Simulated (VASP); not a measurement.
# Sr2SO: single point with PBE

The system is Sr2SO.

```
Sr S O
1.0
     4.04324    0.00000    0.00000
     0.00000    4.04324    0.00000
     0.00000    0.00000    5.71800
Sr S O
2 1 1
Direct
  0.50336 0.49735 0.50258
  0.98902 0.99109 0.99956
  0.00686 0.00138 0.49934
  0.49574 0.49430 0.99908
```

| Quantity | Value |
| --- | --- |
| Program | VASP 6.6.1 |
| Task | single point |
| Functional | PBE |
| Potentials or basis | VASP PAW PBE potentials, release 64 (Sr_sv, S, O) |
| Cutoff | 600 eV |
| k mesh | 5 × 5 × 4 |
| Occupations | methfessel-paxton, width 0.1 eV |
| Spin | no spin polarisation |

The pressure is 0.0 GPa. The largest force is 0.130 eV/Å and the band gap on the k mesh is 2.20 eV.

Forces on the atoms (eV/Å):
```
Sr  -0.006  0.051  0.005
Sr   0.011  0.002  0.030
S   -0.089 -0.095  0.008
O    0.084  0.041 -0.043
```

Levels at points of the mesh, in eV from the valence-band top:
| k point | band 14 | band 15 | band 16 | band 17 | band 18 | band 19 |
| --- | --- | --- | --- | --- | --- | --- |
| (0.00, 0.00, 0.00) | -0.04 | 0.00 | 0.00 | 2.20 | 2.90 | 4.60 |
| (0.00, 0.00, 0.50) | -0.80 | -0.10 | -0.10 | 2.55 | 4.07 | 4.22 |

It took 2.4 min on 1 thread of Intel Xeon 8481C, on a shared host, peak memory 0.3 GiB.

A k mesh can miss the band edges.
